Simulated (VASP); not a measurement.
# Te2W in VASP: single point with PBEsol+D3(BJ)

Aim: the single point of Te2W with PBEsol+D3(BJ).

Program: VASP 6.6.1. These are calculated values, not measurements. Logs are shortened: lines on timing, memory, paths and dates and some standing lists are left out, and cuts for length are marked.

### Step 1. The cell of the first run

The cell holds a slab with vacuum, 3 atoms: a = 3.510 Å, b = 3.510 Å, c = 24.720 Å, α = 90.00°, β = 90.00°, γ = 120.00°.

### Step 2. Single point, PBEsol+D3(BJ)

The input, INCAR:

```
SYSTEM = Te2W
ALGO = Normal ; DIPOL = 0.5 0.5 0.372
EDIFF = 1E-6 ; ENCUT = 400
GGA = PS ; GGA_COMPAT = .False.
IDIPOL = 3 ; ISIF = 2
ISMEAR = 0 ; IVDW = 12
LASPH = .True. ; LCHARG = .False.
LDIPOL = .True. ; LREAL = .False.
LWAVE = .False. ; NBANDS = 20
NELM = 120 ; NELMDL = -8
PREC = Accurate ; SIGMA = 0.04
```

The input, KPOINTS:

```
k-points
0
Gamma
  12 12 1
  0 0 0
```

The input, POSCAR:

```
Te2W
1.0
    3.5098663133      0.0000000000      0.0000000000
   -1.7549331567      3.0396333912      0.0000000000
    0.0000000000      0.0000000000     24.7200000000
Te W
2 1
Direct
    0.6666666667      0.3333333333      0.2989717501
    0.6666666667      0.3333333333      0.4444674698
    0.3333333333      0.6666666667      0.3717566540
```

Potentials or basis: VASP PAW PBE potentials, release 64 (Te, W_sv).

Started as:

```bash
$ cat potpaw_PBE.64/Te/POTCAR potpaw_PBE.64/W_sv/POTCAR > POTCAR
$ mpirun -np 1 vasp_std > vasp.out
```

OUTCAR:

```text
SYSTEM = Te2W
   EDIFF = 1E-6
   ENCUT = 400
   GGA = PS
   ISIF = 2
   ISMEAR = 0
   IVDW = 12
   LASPH = .True.
   LREAL = .False.
   NELM = 120
   NELMDL = -8
   PREC = Accurate
 IVDW          = 12

 ion  position               nearest neighbor table
   1  0.667  0.333  0.299-   3 2.71   3 2.71   3 2.71   2 3.60
   2  0.667  0.333  0.444-   3 2.71   3 2.71   3 2.71   1 3.60
   3  0.333  0.667  0.372-   2 2.71   2 2.71   2 2.71   1 2.71   1 2.71   1 2.71

  LATTYP: Found a hexagonal cell.
 ALAT       =     3.5098663133
 C/A-ratio  =     7.0430032923

  Lattice vectors:

 A1 = (   3.5098663133,   0.0000000000,   0.0000000000)
 A2 = (  -1.7549331567,   3.0396333912,   0.0000000000)
 A3 = (   0.0000000000,   0.0000000000,  24.7200000000)

Analysis of symmetry for initial positions (statically):
=====================================================================
 Subroutine PRICEL returns:
 Original cell was already a primitive cell.

 Routine SETGRP: Setting up the symmetry group for a
 hexagonal supercell.

 Subroutine GETGRP returns: Found  6 space group operations
 (whereof  6 operations were pure point group operations)
 out of a pool of 24 trial point group operations.

The static configuration has the point symmetry C_3v.

Analysis of symmetry for dynamics (positions and initial velocities):
=====================================================================
 Subroutine PRICEL returns:
 Original cell was already a primitive cell.

 Routine SETGRP: Setting up the symmetry group for a
 hexagonal supercell.

 Subroutine GETGRP returns: Found  6 space group operations
 (whereof  6 operations were pure point group operations)
 out of a pool of 24 trial point group operations.

The dynamic configuration has the point symmetry C_3v.

 Subroutine INISYM returns: Found  6 space group operations
 (whereof  6 operations are pure point group operations),
 and found     1 'primitive' translations

----------------------------------------------------------------------------------------

                                     Primitive cell

  volume of cell :     263.7304

  direct lattice vectors                    reciprocal lattice vectors
     3.509866313  0.000000000  0.000000000     0.284911136  0.164493521  0.000000000
    -1.754933157  3.039633391  0.000000000     0.000000000  0.328987043  0.000000000
     0.000000000  0.000000000 24.720000000     0.000000000  0.000000000  0.040453074

  length of vectors
     3.509866313  3.509866313 24.720000000     0.328987043  0.328987043  0.040453074

  position of ions in fractional coordinates (direct lattice)
     0.666666667  0.333333333  0.298971750
     0.666666667  0.333333333  0.444467470
     0.333333333  0.666666667  0.371756654

  ion indices of the primitive-cell ions
   primitive index   ion index
                 1           1
                 2           2
                 3           3

----------------------------------------------------------------------------------------

 KPOINTS: k-points

Automatic generation of k-mesh.
 Grid dimensions read from file:
 generate k-points for:   12   12    1

 Generating k-lattice:

  Cartesian coordinates                     Fractional coordinates (reciprocal lattice)
     0.023742595  0.013707793  0.000000000     0.083333333  0.000000000  0.000000000
     0.000000000  0.027415587  0.000000000     0.000000000  0.083333333  0.000000000
     0.000000000  0.000000000  0.040453074     0.000000000  0.000000000  1.000000000

  Length of vectors
     0.027415587  0.027415587  0.040453074

  Shift w.r.t. Gamma in fractional coordinates (k-lattice)
     0.000000000  0.000000000  0.000000000

 Subroutine IBZKPT returns following result:
 ===========================================

 Found     19 irreducible k-points:

 Following reciprocal coordinates:
            Coordinates               Weight
  0.000000  0.000000  0.000000      1.000000
  0.083333  0.000000  0.000000      6.000000
  0.166667  0.000000  0.000000      6.000000
  0.250000  0.000000  0.000000      6.000000
  0.333333  0.000000  0.000000      6.000000
  0.416667  0.000000  0.000000      6.000000
[... 11 lines left out ...]
  0.333333  0.250000  0.000000     12.000000
  0.333333  0.333333  0.000000      2.000000
   k-points           NKPTS =     19   k-points in BZ     NKDIM =     19   number of bands    NBANDS=     20
   number of dos      NEDOS =    301   number of ions     NIONS =      3
   total plane-waves  NPLWV =  93312
   dimension x,y,z NGX =    24 NGY =   24 NGZ =  162
   dimension x,y,z NGXF=    48 NGYF=   48 NGZF=  324
   ions per type =               2   1
   NGX,Y,Z   is equivalent  to a cutoff of  11.37, 11.37, 10.89 a.u.
   NGXF,Y,Z  is equivalent  to a cutoff of  22.74, 22.74, 21.79 a.u.
 SYSTEM =  Te2W
   PREC   = accura    normal or accurate (medium, high low for compatibility)
   ISTART =      0    job   : 0-new  1-cont  2-samecut
   ICHARG =      2    charge: 1-file 2-atom 10-const
   ISPIN  =      1    spin polarized calculation?
   LNONCOLLINEAR =      F non collinear calculations
   LSORBIT =      F    spin-orbit coupling
   LASPH  =      T    aspherical Exc in radial PAW
   ENCUT  =  400.0 eV  29.40 Ry    5.42 a.u.   5.72  5.72 40.31*2*pi/ulx,y,z
   NELM   =    120;   NELMIN=  2; NELMDL= -8     # of ELM steps
   EDIFF  = 0.1E-05   stopping-criterion for ELM
   LREAL  =      F    real-space projection
   EDIFFG = 0.1E-04   stopping-criterion for IOM
   NSW    =      0    number of steps for IOM
   IBRION =     -1    ionic relax: 0-MD 1-quasi-New 2-CG
   NFREE  =      0    steps in history (QN), initial steepest desc. (CG)
   ISIF   =      2    stress and relaxation
   ISYM   =      2    0-nonsym 1-usesym 2-fastsym
   POTIM  = 0.5000    time-step for ionic-motion
   TEBEG  =    0.0;   TEEND  =   0.0 temperature during run
   PSTRESS=    0.0 pullay stress
   NELECT =      26.0000    total number of electrons
   NUPDOWN=      -1.0000    fix difference up-down
   EMIN   =  10.00;   EMAX   =-10.00  energy-range for DOS
   EFERMI =   0.00;   METHOD = LEGACY
   ISMEAR =     0;   SIGMA  =   0.04  broadening in eV -4-tet -1-fermi 0-gaus
   EFERMI_NEDOS =   21; number of points for ismear=-14 and -15
   IALGO  =     38    algorithm
   IMIX   =      4    mixing-type and parameters
     AMIX     =   0.40;   BMIX     =  1.00
     AMIX_MAG =   1.60;   BMIX_MAG =  1.00
  volume/ion in A,a.u.               =      87.91       593.25
  Fermi-wavevector in a.u.,A,eV,Ry     =   0.756274  1.429151  7.781858  0.571950
  Thomas-Fermi vector in A             =   1.854358
   LORBIT       =      0    0 simple, 1 ext, 2 COOP (PROOUT), +10 PAW based schemes
   GGA     = PS    functional components
   LHFCALC =     F    Hartree Fock is set to
   AEXX    =    0.0000 exact exchange contribution
   IVDW    =    12    specifies the selected vdW correction
   LEPSILON=     F    determine dielectric tensor
   LRPA    =     F    only Hartree local field effects (RPA)
 non-spin polarized calculation
 Gauss-broadening in eV      SIGMA  =   0.04
  energy-cutoff  :      400.00
  volume of cell :      263.73
 maximum number of plane-waves:      4814
 NGX is ok and might be reduce to    24
   NGX = 11   NGY = 11   NGZ = 81

 dipolmoment           0.000000      0.000000     -0.000000 electrons x Angstroem

 number of electron      25.9999998 magnetization

 dipolmoment           0.000000      0.000000      0.000141 electrons x Angstroem

 Free energy of the ion-electron system (eV)
  ---------------------------------------------------
  ext. energy  EPLUGINS =         0.00000000
  ---------------------------------------------------
  free energy    TOTEN  =       -21.03379740 eV

  energy without entropy =      -21.03379740  energy(sigma->0) =      -21.03379740

 E-fermi :  -0.9332     XC(G=0):  -3.4484

 val. band max:       -1.2160292280   @ k =   0.3333   0.3333   0.0000
 cond. band min:      -0.0774668733   @ k =   0.3333   0.3333   0.0000
 fundamental gap:      1.1385623547
 Fermi energy:        -0.9331860000

 k-point     1 :       0.0000    0.0000    0.0000
  band No.  band energies     occupation
      1     -75.0448      2.00000
      2     -39.2826      2.00000
      3     -39.2187      2.00000
      4     -39.2187      2.00000
      5     -14.4157      2.00000
      6     -13.1748      2.00000
[... 12 lines left out ...]
     19       3.2265      0.00000
     20       3.7062      0.00000

 k-point     2 :       0.0833    0.0000    0.0000
  band No.  band energies     occupation
      1     -75.0446      2.00000
      2     -39.2810      2.00000
      3     -39.2265      2.00000
      4     -39.2205      2.00000
      5     -14.3100      2.00000
      6     -13.1069      2.00000
[... 12 lines left out ...]
     19       3.3480      0.00000
     20       3.8494      0.00000

 k-point     3 :       0.1667    0.0000    0.0000
  band No.  band energies     occupation
      1     -75.0439      2.00000
      2     -39.2766      2.00000
      3     -39.2476      2.00000
      4     -39.2256      2.00000
      5     -14.0022      2.00000
      6     -12.9100      2.00000
[... 12 lines left out ...]
     19       3.6960      0.00000
     20       4.1843      0.00000

 k-point     4 :       0.2500    0.0000    0.0000
  band No.  band energies     occupation
      1     -75.0429      2.00000
      2     -39.2763      2.00000
      3     -39.2706      2.00000
      4     -39.2324      2.00000
      5     -13.5239      2.00000
      6     -12.6073      2.00000
[... 314 lines left out ...]
 k-point    18 :       0.3333    0.2500    0.0000
  band No.  band energies     occupation
      1     -75.0406      2.00000
      2     -39.3137      2.00000
      3     -39.2787      2.00000
      4     -39.2565      2.00000
      5     -11.9207      2.00000
      6     -11.6346      2.00000
[... 12 lines left out ...]
     19       4.4543      0.00000
     20       5.8386      0.00000

 k-point    19 :       0.3333    0.3333    0.0000
  band No.  band energies     occupation
      1     -75.0404      2.00000
      2     -39.3053      2.00000
      3     -39.2918      2.00000
      4     -39.2557      2.00000
      5     -11.8046      2.00000
      6     -11.5632      2.00000
[... 12 lines left out ...]
     19       3.8076      0.00000
     20       5.9294      0.00000

------------------------ aborting loop because EDIFF is reached ----------------------------------------

 vacuum level on the upper side and lower side of the slab       (xc-potential included)        -0.006        -0.008

 Edisp (eV)   -1.04841

 E8    (eV) :    -0.7549

  FORCE on cell =-STRESS in cart. coord.  units (eV):
  Direction    XX          YY          ZZ          XY          YZ          ZX
  --------------------------------------------------------------------------------------
  -------------------------------------------------------------------------------------
  Total      -1.19056    -1.19056     0.17723     0.00000    -0.00000    -0.00000
  in kB      -7.23272    -7.23272     1.07670     0.00000    -0.00000    -0.00000
  external pressure =       -4.46 kB  Pullay stress =        0.00 kB

 VOLUME and BASIS-vectors are now :
 -----------------------------------------------------------------------------
  energy-cutoff  :      400.00
  volume of cell :      263.73
      direct lattice vectors                 reciprocal lattice vectors
     3.509866313  0.000000000  0.000000000     0.284911136  0.164493521  0.000000000
    -1.754933157  3.039633391  0.000000000     0.000000000  0.328987043  0.000000000
     0.000000000  0.000000000 24.720000000     0.000000000  0.000000000  0.040453074

 POSITION                                       TOTAL-FORCE (eV/Angst)
 -----------------------------------------------------------------------------------
      1.75493      1.01321      7.39058        -0.000000     -0.000000     -0.044596
      1.75493      1.01321     10.98724         0.000000      0.000000      0.067075
     -0.00000      2.02642      9.18982         0.000000      0.000000     -0.022480
 -----------------------------------------------------------------------------------
    total drift:                                0.000000     -0.000000     -0.000033

  FREE ENERGIE OF THE ION-ELECTRON SYSTEM (eV)
  ---------------------------------------------------
  free  energy   TOTEN  =       -22.0822038733 eV

  energy  without entropy=      -22.0822038733  energy(sigma->0) =      -22.08220387

 vacuum level on the upper side and lower side of the slab         3.565         3.563
```

It took 3.1 min on 1 thread of AMD EPYC (Zen 3), shared host; peak memory 0.27 GiB.

What came out:

| Item | Value |
| --- | --- |
| Free energy | -22.0822 eV |
| Largest force | 0.067 eV/Å |
| Band gap on the k mesh | 1.14 eV |
| Dispersion energy per atom | -0.349 eV |

Forces in eV/Å, atoms in the order of the input:
```
Te   0.000  0.000 -0.045
Te   0.000  0.000  0.067
W    0.000  0.000 -0.022
```

Caveat: the PAW data sets were made with another functional, which shifts forces and pressure a little; spin-orbit coupling is left out, which moves the levels of the heavy elements.
